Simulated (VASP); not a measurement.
# Zr6GeRu (P4/mmm) in VASP: single point with PBE

Aim: the single point of Zr6GeRu with PBE.

Everything below comes from runs of VASP 6.6.1. Logs are shortened: lines on timing, memory, paths and dates and some standing lists are left out, and cuts for length are marked.

## Step 1: The cell of the first run

It takes space group P4/mmm (No. 123, tetragonal). Conventional cell: a = 4.186 Å, b = 4.186 Å, c = 9.262 Å, α = 90.00°, β = 90.00°, γ = 90.00°. Within 3.9 Å of Zr (site symmetry 4/mmm) lie 4 Ru at 2.96 Å and 8 Zr at 3.13 Å. Zr (site symmetry 4/mmm) has 4 Ge at 2.96 Å and 8 Zr at 3.11 Å within 3.9 Å. Within 3.9 Å of Zr (site symmetry 2mm) lie 8 Zr at 2.96 to 3.13 Å and 2 Ge at 3.11 Å and 2 Ru at 3.13 Å. Within 3.9 Å of Ge (site symmetry 4/mmm) lie 12 Zr at 2.96 to 3.11 Å. Within 3.9 Å of Ru (site symmetry 4/mmm) lie 12 Zr at 2.96 to 3.13 Å.

The cell was generated, and may not be a known phase.

## Step 2: Single point, PBE

INCAR

```
PREC     = Accurate       # precision mode
ENCUT    = 620            # plane-wave cutoff, eV
EDIFF    = 1E-6           # SCF threshold, eV
ISMEAR   = 0              # smearing method
SIGMA    = 0.2            # smearing width, eV
LREAL    = F              # projectors in reciprocal space
LASPH    = T              # aspherical terms in the spheres
NELM     = 300            # most SCF steps
ALGO     = All            # electronic algorithm
ISIF     = 2              # what is computed and relaxed
LWAVE    = F              # write WAVECAR
LCHARG   = T              # write CHGCAR
GGA      = PE             # functional
LVHAR    = T            
NBANDS   = 60             # bands
GGA_COMPAT= F            
ISEARCH  = 1            
KPAR     = 4
```

KPOINTS

```
Automatic mesh
0
Gamma
  4 4 2
```

POSCAR

```
Zr6GeRu
1.0
    4.1858325267      0.0000000000      0.0000000000
    0.0000000000      4.1858325267      0.0000000000
    0.0000000000      0.0000000000      9.2615899554
Zr Ge Ru
6 1 1
Direct
    0.5000000000      0.5000000000      0.0000000000
    0.5000000000      0.5000000000      0.5000000000
    0.5000000000      0.0000000000      0.2510929578
    0.5000000000      0.0000000000      0.7489070422
    0.0000000000      0.5000000000      0.2510929578
    0.0000000000      0.5000000000      0.7489070422
    0.0000000000      0.0000000000      0.5000000000
    0.0000000000      0.0000000000      0.0000000000
```

Potentials or basis: VASP PAW PBE potentials, release 64 (Zr_sv, Ge_d, Ru_pv).

Run with:

```bash
$ cat potpaw_PBE.64/Zr_sv/POTCAR potpaw_PBE.64/Ge_d/POTCAR potpaw_PBE.64/Ru_pv/POTCAR > POTCAR
$ mpirun -np 4 vasp_std > vasp.out
```

OUTCAR:

```text
PREC = Accurate
   ENCUT = 620
   EDIFF = 1E-6
   ISMEAR = 0
   LREAL = F
   LASPH = T
   NELM = 300
   ISIF = 2
   GGA = PE

 ion  position               nearest neighbor table
   1  0.500  0.500  0.000-   8 2.96   8 2.96   8 2.96   8 2.96   3 3.13   3 3.13   4 3.13   4 3.13
                             5 3.13   6 3.13   5 3.13   6 3.13
   2  0.500  0.500  0.500-   7 2.96   7 2.96   7 2.96   7 2.96   3 3.11   3 3.11   4 3.11   4 3.11
                             5 3.11   6 3.11   5 3.11   6 3.11
   3  0.500  0.000  0.251-   5 2.96   5 2.96   5 2.96   5 2.96   2 3.11   7 3.11   7 3.11   2 3.11
                             1 3.13   1 3.13   8 3.13   8 3.13
   4  0.500  0.000  0.749-   6 2.96   6 2.96   6 2.96   6 2.96   2 3.11   7 3.11   7 3.11   2 3.11
                             1 3.13   1 3.13   8 3.13   8 3.13
   5  0.000  0.500  0.251-   3 2.96   3 2.96   3 2.96   3 2.96   7 3.11   2 3.11   7 3.11   2 3.11
                             1 3.13   1 3.13   8 3.13   8 3.13
   6  0.000  0.500  0.749-   4 2.96   4 2.96   4 2.96   4 2.96   7 3.11   2 3.11   7 3.11   2 3.11
                             1 3.13   1 3.13   8 3.13   8 3.13
   7  0.000  0.000  0.500-   2 2.96   2 2.96   2 2.96   2 2.96   6 3.11   3 3.11   5 3.11   6 3.11
                             4 3.11   3 3.11   4 3.11   5 3.11
   8  0.000  0.000  0.000-   1 2.96   1 2.96   1 2.96   1 2.96   6 3.13   3 3.13   5 3.13   6 3.13
                             4 3.13   3 3.13   4 3.13   5 3.13

  LATTYP: Found a simple tetragonal cell.
 ALAT       =     4.1858325267
 C/A-ratio  =     2.2126040391

  Lattice vectors:

 A1 = (   4.1858325267,   0.0000000000,   0.0000000000)
 A2 = (   0.0000000000,   4.1858325267,   0.0000000000)
 A3 = (   0.0000000000,   0.0000000000,   9.2615899554)

Analysis of symmetry for initial positions (statically):
=====================================================================
 Subroutine PRICEL returns:
 Original cell was already a primitive cell.

 Routine SETGRP: Setting up the symmetry group for a
 simple tetragonal supercell.

 Subroutine GETGRP returns: Found 16 space group operations
 (whereof 16 operations were pure point group operations)
 out of a pool of 16 trial point group operations.

The static configuration has the point symmetry D_4h.

Analysis of symmetry for dynamics (positions and initial velocities):
=====================================================================
 Subroutine PRICEL returns:
 Original cell was already a primitive cell.

 Routine SETGRP: Setting up the symmetry group for a
 simple tetragonal supercell.

 Subroutine GETGRP returns: Found 16 space group operations
 (whereof 16 operations were pure point group operations)
 out of a pool of 16 trial point group operations.

The dynamic configuration has the point symmetry D_4h.

 Subroutine INISYM returns: Found 16 space group operations
 (whereof 16 operations are pure point group operations),
 and found     1 'primitive' translations

----------------------------------------------------------------------------------------

                                     Primitive cell

  volume of cell :     162.2741

  direct lattice vectors                    reciprocal lattice vectors
     4.185832527  0.000000000  0.000000000     0.238901101  0.000000000  0.000000000
     0.000000000  4.185832527  0.000000000     0.000000000  0.238901101  0.000000000
     0.000000000  0.000000000  9.261589955     0.000000000  0.000000000  0.107972822

  length of vectors
     4.185832527  4.185832527  9.261589955     0.238901101  0.238901101  0.107972822

  position of ions in fractional coordinates (direct lattice)
     0.500000000  0.500000000  0.000000000
     0.500000000  0.500000000  0.500000000
     0.500000000  0.000000000  0.251092958
     0.500000000  0.000000000  0.748907042
     0.000000000  0.500000000  0.251092958
     0.000000000  0.500000000  0.748907042
     0.000000000  0.000000000  0.500000000
     0.000000000  0.000000000  0.000000000

  ion indices of the primitive-cell ions
   primitive index   ion index
                 1           1
                 2           2
                 3           3
                 4           4
                 5           5
                 6           6
                 7           7
                 8           8

----------------------------------------------------------------------------------------

 KPOINTS: Automatic mesh

Automatic generation of k-mesh.
 Grid dimensions read from file:
 generate k-points for:    4    4    2

 Generating k-lattice:

  Cartesian coordinates                     Fractional coordinates (reciprocal lattice)
     0.059725275  0.000000000  0.000000000     0.250000000  0.000000000  0.000000000
     0.000000000  0.059725275  0.000000000     0.000000000  0.250000000  0.000000000
     0.000000000  0.000000000  0.053986411     0.000000000  0.000000000  0.500000000

  Length of vectors
     0.059725275  0.059725275  0.053986411

  Shift w.r.t. Gamma in fractional coordinates (k-lattice)
     0.000000000  0.000000000  0.000000000

 Subroutine IBZKPT returns following result:
 ===========================================

 Found     12 irreducible k-points:

 Following reciprocal coordinates:
            Coordinates               Weight
  0.000000  0.000000  0.000000      1.000000
  0.250000  0.000000  0.000000      4.000000
  0.500000  0.000000  0.000000      2.000000
  0.250000  0.250000  0.000000      4.000000
  0.500000  0.250000  0.000000      4.000000
  0.500000  0.500000  0.000000      1.000000
  0.000000  0.000000  0.500000      1.000000
  0.250000  0.000000  0.500000      4.000000
  0.500000  0.000000  0.500000      2.000000
  0.250000  0.250000  0.500000      4.000000
  0.500000  0.250000  0.500000      4.000000
  0.500000  0.500000  0.500000      1.000000
   k-points           NKPTS =     12   k-points in BZ     NKDIM =     12   number of bands    NBANDS=     60
   number of dos      NEDOS =    301   number of ions     NIONS =      8
   total plane-waves  NPLWV = 103680
   dimension x,y,z NGX =    36 NGY =   36 NGZ =   80
   dimension x,y,z NGXF=    72 NGYF=   72 NGZF=  160
   ions per type =               6   1   1
   NGX,Y,Z   is equivalent  to a cutoff of  14.30, 14.30, 14.36 a.u.
   NGXF,Y,Z  is equivalent  to a cutoff of  28.60, 28.60, 28.72 a.u.
 SYSTEM =  unknown system
   PREC   = accura    normal or accurate (medium, high low for compatibility)
   ISTART =      0    job   : 0-new  1-cont  2-samecut
   ICHARG =      2    charge: 1-file 2-atom 10-const
   ISPIN  =      1    spin polarized calculation?
   LNONCOLLINEAR =      F non collinear calculations
   LSORBIT =      F    spin-orbit coupling
   LASPH  =      T    aspherical Exc in radial PAW
   ENCUT  =  620.0 eV  45.57 Ry    6.75 a.u.   8.50  8.50 18.80*2*pi/ulx,y,z
   NELM   =    300;   NELMIN=  2; NELMDL= -5     # of ELM steps
   EDIFF  = 0.1E-05   stopping-criterion for ELM
   LREAL  =      F    real-space projection
   EDIFFG = 0.1E-04   stopping-criterion for IOM
   NSW    =      0    number of steps for IOM
   IBRION =     -1    ionic relax: 0-MD 1-quasi-New 2-CG
   NFREE  =      0    steps in history (QN), initial steepest desc. (CG)
   ISIF   =      2    stress and relaxation
   ISYM   =      2    0-nonsym 1-usesym 2-fastsym
   POTIM  = 0.5000    time-step for ionic-motion
   TEBEG  =    0.0;   TEEND  =   0.0 temperature during run
   PSTRESS=    0.0 pullay stress
   NELECT =     100.0000    total number of electrons
   NUPDOWN=      -1.0000    fix difference up-down
   EMIN   =  10.00;   EMAX   =-10.00  energy-range for DOS
   EFERMI =   0.00;   METHOD = LEGACY
   ISMEAR =     0;   SIGMA  =   0.20  broadening in eV -4-tet -1-fermi 0-gaus
   EFERMI_NEDOS =   21; number of points for ismear=-14 and -15
   IALGO  =     58    algorithm
   IMIX   =      4    mixing-type and parameters
     AMIX     =   0.40;   BMIX     =  1.00
     AMIX_MAG =   1.60;   BMIX_MAG =  1.00
  volume/ion in A,a.u.               =      20.28       136.88
  Fermi-wavevector in a.u.,A,eV,Ry     =   1.393130  2.632635 26.406352  1.940812
  Thomas-Fermi vector in A             =   2.516806
   LORBIT       =      0    0 simple, 1 ext, 2 COOP (PROOUT), +10 PAW based schemes
   GGA     = PE    functional components
   LHFCALC =     F    Hartree Fock is set to
   AEXX    =    0.0000 exact exchange contribution
   IVDW    =     0    specifies the selected vdW correction
   LEPSILON=     F    determine dielectric tensor
   LRPA    =     F    only Hartree local field effects (RPA)
 non-spin polarized calculation
 Gauss-broadening in eV      SIGMA  =   0.20
  energy-cutoff  :      620.00
  volume of cell :      162.27
 maximum number of plane-waves:      5718
 NGX is ok and might be reduce to    36

 number of electron     100.0000007 magnetization

 Free energy of the ion-electron system (eV)
  ---------------------------------------------------
  ext. energy  EPLUGINS =         0.00000000
  ---------------------------------------------------
  free energy    TOTEN  =       -66.70118441 eV

  energy without entropy =      -66.52944155  energy(sigma->0) =      -66.61531298

 E-fermi :   9.5291     XC(G=0): -11.6337

 val. band max:        9.5216855976   @ k =   0.0000   0.0000   0.0000
 cond. band min:       9.5356029416   @ k =   0.2500   0.2500   0.0000
 fundamental gap:      0.0139173440
 Fermi energy:         9.5291372863

 k-point     1 :       0.0000    0.0000    0.0000
  band No.  band energies     occupation
      1     -39.1050      2.00000
      2     -39.0314      2.00000
      3     -38.9940      2.00000
      4     -38.9183      2.00000
      5     -38.7602      2.00000
      6     -38.7599      2.00000
[... 52 lines left out ...]
     59      12.0609      0.00000
     60      12.4735      0.00000

 k-point     2 :       0.2500    0.0000    0.0000
  band No.  band energies     occupation
      1     -39.0817      2.00000
      2     -39.0303      2.00000
      3     -38.9596      2.00000
      4     -38.9089      2.00000
      5     -38.7940      2.00000
      6     -38.7934      2.00000
[... 627 lines left out ...]
      4     -38.8748      2.00000
      5     -38.8747      2.00000
      6     -38.8747      2.00000
[... 52 lines left out ...]
     59      11.5306      0.00000
     60      12.1331      0.00000

------------------------ aborting loop because EDIFF is reached ----------------------------------------

  FORCE on cell =-STRESS in cart. coord.  units (eV):
  Direction    XX          YY          ZZ          XY          YZ          ZX
  --------------------------------------------------------------------------------------
  -------------------------------------------------------------------------------------
  Total       -0.5251792     -0.5251792      0.1783934      0.0000000      0.0000000      0.0000000
  in kB       -5.1852395     -5.1852395      1.7613279      0.0000000      0.0000000      0.0000000
  external PRESSURE =      -2.8697171 kB  Pullay stress =       0.0000000 kB

 VOLUME and BASIS-vectors are now :
 -----------------------------------------------------------------------------
  energy-cutoff  :      620.00
  volume of cell :      162.27
      direct lattice vectors                 reciprocal lattice vectors
     4.185832527  0.000000000  0.000000000     0.238901101  0.000000000  0.000000000
     0.000000000  4.185832527  0.000000000     0.000000000  0.238901101  0.000000000
     0.000000000  0.000000000  9.261589955     0.000000000  0.000000000  0.107972822

 POSITION                                       TOTAL-FORCE (eV/Angst)
 -----------------------------------------------------------------------------------
      2.09292      2.09292      0.00000         0.000000      0.000000      0.000000
      2.09292      2.09292      4.63079         0.000000      0.000000      0.000000
      2.09292      0.00000      2.32552        -0.000000      0.000000      0.062379
      2.09292      0.00000      6.93607         0.000000      0.000000     -0.062379
      0.00000      2.09292      2.32552         0.000000     -0.000000      0.062379
      0.00000      2.09292      6.93607         0.000000     -0.000000     -0.062379
      0.00000      0.00000      4.63079         0.000000      0.000000      0.000000
      0.00000      0.00000      0.00000         0.000000      0.000000      0.000000
 -----------------------------------------------------------------------------------
    total drift:                                0.000000      0.000000      0.000000

  FREE ENERGIE OF THE ION-ELECTRON SYSTEM (eV)
  ---------------------------------------------------
  free  energy   TOTEN  =       -66.7011844114 eV

  energy  without entropy=      -66.5294325252  energy(sigma->0) =      -66.61530847
```

It took 67 s on 4 MPI ranks of Intel Xeon 6975P-C (Granite Rapids), shared host; peak memory 0.5 GiB.

Results:

* Free energy: -66.7012 eV
* Pressure: -0.3 GPa
* Largest force: 0.062 eV/Å
* Band gap on the k mesh: zero (bands 50 and 51 overlap by 0.49 eV)

Forces in eV/Å, atoms in the order of the input:
```
Zr   0.000  0.000  0.000
Zr   0.000  0.000  0.000
Zr   0.000  0.000  0.062
Zr   0.000  0.000 -0.062
Zr   0.000  0.000  0.062
Zr   0.000  0.000 -0.062
Ge   0.000  0.000  0.000
Ru   0.000  0.000  0.000
```

Stress tensor (GPa, compression positive):
```
-0.52  0.00  0.00
 0.00 -0.52  0.00
 0.00  0.00  0.18
```

Levels at points of the mesh, in eV from the Fermi level:
```csv
k point,band 46,band 47,band 48,band 49,band 50,band 51,band 52,band 53,band 54,band 55
"(0.00, 0.00, 0.00)",-1.30,-1.06,-0.50,-0.50,-0.05,-0.01,1.25,1.40,1.40,1.41
"(0.50, 0.00, 0.00)",-0.86,-0.72,-0.59,-0.37,-0.31,-0.10,0.58,0.69,0.96,1.03
"(0.50, 0.50, 0.00)",-0.74,-0.74,-0.72,-0.60,0.30,0.33,0.33,0.41,0.41,1.41
"(0.00, 0.00, 0.50)",-1.32,-1.09,-0.84,-0.75,-0.75,0.74,0.74,0.85,0.85,1.61
"(0.50, 0.00, 0.50)",-0.66,-0.61,-0.58,-0.35,-0.28,-0.19,0.33,0.49,0.97,1.04
"(0.50, 0.50, 0.50)",-0.72,-0.35,-0.35,-0.32,0.04,0.04,0.70,0.76,0.84,0.84
```

Caveat: the k points lie up to 0.38 Å⁻¹ apart.
